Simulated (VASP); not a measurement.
A run of VASP 6.6.1:

INCAR

```
  PREC = Accurate
  ENCUT = 500
  EDIFF = 1E-7
  ISMEAR = 0
  SIGMA = 0.1
  LREAL = False
  LASPH = True
  NELM = 120
  ALGO = Normal
  ISIF = 3
  LWAVE = False
  LCHARG = False
  GGA = PE
  IBRION = 2
  NSW = 90
  EDIFFG = -0.04
  GGA_COMPAT = False
  NELMIN = 4
```

The input KPOINTS:

```
Automatic mesh
0
Gamma
  4 4 4
```

File POSCAR:

```
Ta3H
1.0
    4.1907526400      0.0000000000      0.0000000000
    0.0000000000      4.1907526400      0.0000000000
    0.0000000000      0.0000000000      4.1907526400
Ta H
3 1
Direct
    0.0000000000      0.5000000000      0.5000000000
    0.5000000000      0.0000000000      0.5000000000
    0.5000000000      0.5000000000      0.0000000000
    0.0000000000      0.0000000000      0.0000000000
```

Potentials or basis: VASP PAW PBE potentials, release 64 (Ta_pv, H).

Command:

```console
$ cat potpaw_PBE.64/Ta_pv/POTCAR potpaw_PBE.64/H/POTCAR > POTCAR
$ mpirun -np 1 vasp_std > vasp.out
```

Hardware: 1 thread of Intel(R) Xeon(R) Processor (Emerald Rapids), with other jobs on the host.

Task: How long does it take, and how much memory?

Result: It took 68 s on 1 thread of Intel(R) Xeon(R) Processor (Emerald Rapids) (shared host), peak memory 0.19 GiB. Counts: scf iterations 44, k points 10, ion steps 4.
